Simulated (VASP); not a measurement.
Runs of VASP 6.6.1 on CsLa4. The structure is that of space group Im-3m (No. 229), or close to it. The cells are those of the table. The cell was generated, and may not be a known phase.

```csv
task,cell,k mesh,cutoff (eV),gap on the mesh (eV),pressure (GPa)
single point,"a = 6.503 Å, angles 109.5°, 5 atoms",8 × 8 × 8,520,none,0.1
single point,"a = 6.503 Å, angles 109.5°, 5 atoms",4 × 4 × 4,520,none,(a)
relaxation of cell and atoms,"relaxed from a = 6.260 Å, angles 109.5°, 5 atoms",4 × 4 × 4,600,none,-0.1
single point,"a = 6.260 Å, angles 109.5°, 5 atoms",4 × 4 × 4,520,none,3.1
```

Alike in all rows: level PBE; potentials or basis VASP PAW PBE potentials, release 64 (Cs_sv, La); no spin polarisation; smearing gaussian 0.1 eV.

Q: Fill in the values left out.

A: (a) 0.2.

Caveats: spin-orbit coupling is left out, which moves the levels of the heavy elements; the cell stands under pressure (at least some runs).

A k mesh can miss the band edges, and the runs leave out spin-orbit coupling on Cs, La.

A gap of «none» marks levels without a gap at the run's occupations.

Wall-clock times with 5 atoms in the input: PBE cell relaxation, 5 min; PBE single point (3 runs), 1.8 to 34 min each. They ran on one MPI rank of Intel Xeon Platinum 8488C (Sapphire Rapids). Launch command: `mpirun -np 1 vasp_std > vasp.out`. Each time covers all that its run computed. The hosts were shared, so the times are rough.
